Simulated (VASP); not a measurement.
# Ga2SnTe2 (P4/mmm) in VASP: relaxation of cell and atoms with PBE

Aim: the relaxation of cell and atoms of Ga2SnTe2 with PBE.

All numbers are computed with VASP 6.6.1; they aren't measurements. Logs are shortened: lines on timing, memory, paths and dates and some standing lists are left out, and cuts for length are marked.

### 1 The cell of the first run

The structure is tetragonal, space group P4/mmm (No. 123). Conventional cell: a = 5.466 Å, b = 5.466 Å, c = 6.137 Å, α = 90.00°, β = 90.00°, γ = 90.00°. Ga (site symmetry mmm) has 2 Sn at 2.73 Å and 4 Te at 3.13 Å within 3.6 Å. Sn (site symmetry 4/mmm) has 4 Ga at 2.73 Å within 3.6 Å. Within 4.2 Å of Te (site symmetry 4mm) lie 2 Te at 3.05 to 3.09 Å and 4 Ga at 3.13 Å and 4 Sn at 4.15 Å.

The cell was generated, and may not be a known phase.

### 2 Relaxation of cell and atoms, PBE

Input file INCAR:

```
SYSTEM = Ga2SnTe2
PREC = Accurate ; ENCUT = 600
EDIFF = 1E-6 ; ISMEAR = 0
SIGMA = 0.1 ; LREAL = .False.
LASPH = .True. ; NELM = 60
ALGO = Fast ; ISIF = 3
LWAVE = .False. ; LCHARG = .False.
GGA = PE ; IBRION = 2
NSW = 100 ; EDIFFG = -0.01
```

Input file KPOINTS:

```
regular mesh
0
Gamma
  8 8 6
  0 0 0
```

Input file POSCAR:

```
Ga2SnTe2
1.0
    5.4663319285      0.0000000000      0.0000000000
    0.0000000000      5.4663319285      0.0000000000
    0.0000000000      0.0000000000      6.1371745438
Ga Sn Te
2 1 2
Direct
    0.0000000000      0.5000000000      0.5000000000
    0.5000000000      0.0000000000      0.5000000000
    0.0000000000      0.0000000000      0.5000000000
    0.5000000000      0.5000000000      0.2516604783
    0.5000000000      0.5000000000      0.7483395217
```

Potentials or basis: VASP PAW PBE potentials, release 64 (Ga_d, Sn_d, Te).

Run with:

```console
$ cat potpaw_PBE.64/Ga_d/POTCAR potpaw_PBE.64/Sn_d/POTCAR potpaw_PBE.64/Te/POTCAR > POTCAR
$ mpirun -np 1 vasp_std > vasp.out
```

OUTCAR:

```text
SYSTEM = Ga2SnTe2
   PREC = Accurate
   ENCUT = 600
   EDIFF = 1E-6
   ISMEAR = 0
   LREAL = .False.
   LASPH = .True.
   NELM = 60
   ISIF = 3
   GGA = PE
   IBRION = 2
   NSW = 100
   EDIFFG = -0.01

 ion  position               nearest neighbor table
   1  0.000  0.500  0.500-   3 2.73   3 2.73   5 3.13   4 3.13   4 3.13   5 3.13
   2  0.500  0.000  0.500-   3 2.73   3 2.73   5 3.13   4 3.13   5 3.13   4 3.13
   3  0.000  0.000  0.500-   1 2.73   2 2.73   1 2.73   2 2.73
   4  0.500  0.500  0.252-   5 3.05   5 3.09   1 3.13   2 3.13   2 3.13   1 3.13
   5  0.500  0.500  0.748-   4 3.05   4 3.09   2 3.13   1 3.13   2 3.13   1 3.13

  LATTYP: Found a simple tetragonal cell.
 ALAT       =     5.4663319285
 C/A-ratio  =     1.1227226272

  Lattice vectors:

 A1 = (   5.4663319285,   0.0000000000,   0.0000000000)
 A2 = (   0.0000000000,   5.4663319285,   0.0000000000)
 A3 = (   0.0000000000,   0.0000000000,   6.1371745438)

Analysis of symmetry for initial positions (statically):
=====================================================================
 Subroutine PRICEL returns:
 Original cell was already a primitive cell.

 Routine SETGRP: Setting up the symmetry group for a
 simple tetragonal supercell.

 Subroutine GETGRP returns: Found 16 space group operations
 (whereof 16 operations were pure point group operations)
 out of a pool of 16 trial point group operations.

The static configuration has the point symmetry D_4h.

Analysis of symmetry for dynamics (positions and initial velocities):
=====================================================================
 Subroutine PRICEL returns:
 Original cell was already a primitive cell.

 Routine SETGRP: Setting up the symmetry group for a
 simple tetragonal supercell.

 Subroutine GETGRP returns: Found 16 space group operations
 (whereof 16 operations were pure point group operations)
 out of a pool of 16 trial point group operations.

The dynamic configuration has the point symmetry D_4h.

 Subroutine INISYM returns: Found 16 space group operations
 (whereof 16 operations are pure point group operations),
 and found     1 'primitive' translations

----------------------------------------------------------------------------------------

                                     Primitive cell

  volume of cell :     183.3836

  direct lattice vectors                    reciprocal lattice vectors
[... 116 lines left out ...]
  Thomas-Fermi vector in A             =   2.211389
   LORBIT       =      0    0 simple, 1 ext, 2 COOP (PROOUT), +10 PAW based schemes
   GGA     = PE    functional components
   LHFCALC =     F    Hartree Fock is set to
   AEXX    =    0.0000 exact exchange contribution
   IVDW    =     0    specifies the selected vdW correction
   LEPSILON=     F    determine dielectric tensor
   LRPA    =     F    only Hartree local field effects (RPA)
 conjugate gradient relaxation of ions
 non-spin polarized calculation
 RMM-DIIS sequential band-by-band and
 Gauss-broadening in eV      SIGMA  =   0.10
  energy-cutoff  :      600.00
  volume of cell :      183.38
 maximum number of plane-waves:      6152
 NGX is ok and might be reduce to    48

--------------------------------------- Ionic step        1  -------------------------------------------

 number of electron      51.9999995 magnetization

 Free energy of the ion-electron system (eV)
  ---------------------------------------------------
  ext. energy  EPLUGINS =         0.00000000
  ---------------------------------------------------
  free energy    TOTEN  =       -15.34879614 eV

  energy without entropy =      -15.33774190  energy(sigma->0) =      -15.34326902

------------------------ aborting loop because EDIFF is reached ----------------------------------------

  FORCE on cell =-STRESS in cart. coord.  units (eV):
  Direction    XX          YY          ZZ          XY          YZ          ZX
  --------------------------------------------------------------------------------------
  -------------------------------------------------------------------------------------
  Total        0.3658455      0.3658455     -0.7347050      0.0000000      0.0000000      0.0000000
  in kB        3.1963025      3.1963025     -6.4189365      0.0000000      0.0000000      0.0000000
  external PRESSURE =      -0.0087772 kB  Pullay stress =       0.0000000 kB
[... 98 lines left out ...]
  FREE ENERGIE OF THE ION-ELECTRON SYSTEM (eV)
  ---------------------------------------------------
  free  energy   TOTEN  =       -15.3543667979 eV

  energy  without entropy=      -15.3434344683  energy(sigma->0) =      -15.34890063

[... ionic steps 4 to 8 ...]

--------------------------------------- Ionic step        9  -------------------------------------------

 number of electron      51.9999999 magnetization

------------------------ aborting loop because EDIFF is reached ----------------------------------------
[... 73 lines left out ...]
--------------------------------------- Ionic step       11  -------------------------------------------

 number of electron      51.9999998 magnetization

 Free energy of the ion-electron system (eV)
  ---------------------------------------------------
  ext. energy  EPLUGINS =         0.00000000
  ---------------------------------------------------
  free energy    TOTEN  =       -15.35443267 eV

  energy without entropy =      -15.34348295  energy(sigma->0) =      -15.34895781

 E-fermi :   3.3302     XC(G=0):  -8.0287

 val. band max:        3.3294934910   @ k =   0.2500   0.2500   0.5000
 cond. band min:       3.3395058230   @ k =   0.2500   0.1250   0.3333
 fundamental gap:      0.0100123320
 Fermi energy:         3.3301960084

 k-point     1 :       0.0000    0.0000    0.0000
  band No.  band energies     occupation
      1     -18.4085      2.00000
      2     -18.3364      2.00000
      3     -18.3364      2.00000
      4     -18.2597      2.00000
      5     -18.1974      2.00000
      6     -11.5586      2.00000
[... 805 lines left out ...]
     30       6.2630      0.00000
     31       6.7004      0.00000

 [... further k-points ...]

------------------------ aborting loop because EDIFF is reached ----------------------------------------

  FORCE on cell =-STRESS in cart. coord.  units (eV):
  Direction    XX          YY          ZZ          XY          YZ          ZX
  --------------------------------------------------------------------------------------
  -------------------------------------------------------------------------------------
  Total       -0.0249106     -0.0249106     -0.0220613      0.0000000      0.0000000     -0.0000000
  in kB       -0.2179366     -0.2179366     -0.1930092      0.0000000      0.0000000     -0.0000000
  external PRESSURE =      -0.2096275 kB  Pullay stress =       0.0000000 kB
[... 20 lines left out ...]
  FREE ENERGIE OF THE ION-ELECTRON SYSTEM (eV)
  ---------------------------------------------------
  free  energy   TOTEN  =       -15.3544326713 eV

  energy  without entropy=      -15.3434829487  energy(sigma->0) =      -15.34895781

 reached required accuracy - stopping structural energy minimisation
```

OSZICAR:

```text
N       E                     dE             d eps       ncg     rms          rms(c)
DAV:   1     0.441205291897E+03    0.44121E+03   -0.26499E+04  3790   0.226E+03
DAV:   2     0.473252754588E+02   -0.39388E+03   -0.38601E+03  3896   0.554E+02
DAV:   3    -0.125382898813E+02   -0.59864E+02   -0.58563E+02  4392   0.173E+02
DAV:   4    -0.154722281783E+02   -0.29339E+01   -0.29249E+01  4608   0.401E+01
[... 78 lines left out ...]
RMM:   2    -0.153544995358E+02    0.23403E-03   -0.54379E-04  4422   0.245E-01    0.459E-02
RMM:   3    -0.153544387290E+02    0.60807E-04   -0.17787E-04  4161   0.125E-01    0.896E-03
RMM:   4    -0.153544342722E+02    0.44568E-05   -0.25336E-05  4480   0.375E-02    0.617E-03
RMM:   5    -0.153544331568E+02    0.11154E-05   -0.54717E-06  3006   0.204E-02    0.390E-03
RMM:   6    -0.153544326713E+02    0.48552E-06   -0.17318E-06  2304   0.111E-02
  11 F= -.15354433E+02 E0= -.15348958E+02  d E =-.103046E-04
```

Run time: 23 min. Hardware: 1 thread of Intel Xeon Platinum 8375C at 2.90GHz (Ice Lake), shared host; peak memory 0.66 GiB.

What came out:

| Quantity | Value |
| --- | --- |
| Free energy | -15.3544 eV |
| Relaxed volume | 36.63 Å³/atom |
| Relaxed cell | a = 5.492 Å, b = 5.492 Å, c = 6.072 Å, α = 90.00°, β = 90.00°, γ = 90.00° |
| Space group after relaxing (to 0.1 Å) | P4/mmm (No. 123) |
| Energy gained by relaxing | 1.1 meV/atom |
| Ionic steps | 11 |
| Pressure after relaxing | 0.0 GPa |
| Largest force after relaxing | 0.005 eV/Å |
| Band gap on the k mesh | zero (bands 26 and 27 overlap by 1.58 eV) |

Forces on the atoms (eV/Å):
```
Ga   0.000  0.000  0.000
Ga   0.000  0.000  0.000
Sn   0.000  0.000  0.000
Te   0.000  0.000 -0.005
Te   0.000  0.000  0.005
```

Step by step:
```tsv
step	energy change (eV)	largest force (eV/Å)	pressure (GPa)	volume (Å³)
1	0.0000	0.0058	0.00	183.38
2	-0.0051	0.0055	-0.03	183.37
3	-0.0056	0.0113	-0.05	183.36
4	-0.0056	0.0115	-0.05	183.36
5	-0.0056	0.0122	-0.01	183.04
6	-0.0056	0.0124	0.05	182.94
7	-0.0056	0.0121	-0.02	183.02
8	-0.0056	0.0124	0.03	182.98
9	-0.0056	0.0121	-0.02	183.00
10	-0.0056	0.0123	0.02	182.99
11	-0.0056	0.0051	-0.02	183.13
```

Final structure:
```cif
data_structure
_symmetry_space_group_name_H-M 'P 1'
_symmetry_Int_Tables_number 1
_cell_length_a 5.4916
_cell_length_b 5.4916
_cell_length_c 6.0724
_cell_angle_alpha 90.000
_cell_angle_beta 90.000
_cell_angle_gamma 90.000
_cell_volume 183.13
loop_
_atom_site_label
_atom_site_type_symbol
_atom_site_fract_x
_atom_site_fract_y
_atom_site_fract_z
_atom_site_occupancy
Ga1 Ga 0.00000 0.50000 0.50000 1
Ga2 Ga 0.50000 0.00000 0.50000 1
Sn1 Sn 0.00000 0.00000 0.50000 1
Te1 Te 0.50000 0.50000 0.25150 1
Te2 Te 0.50000 0.50000 0.74850 1
```

Caveat: spin-orbit coupling is left out, which moves the levels of the heavy elements.
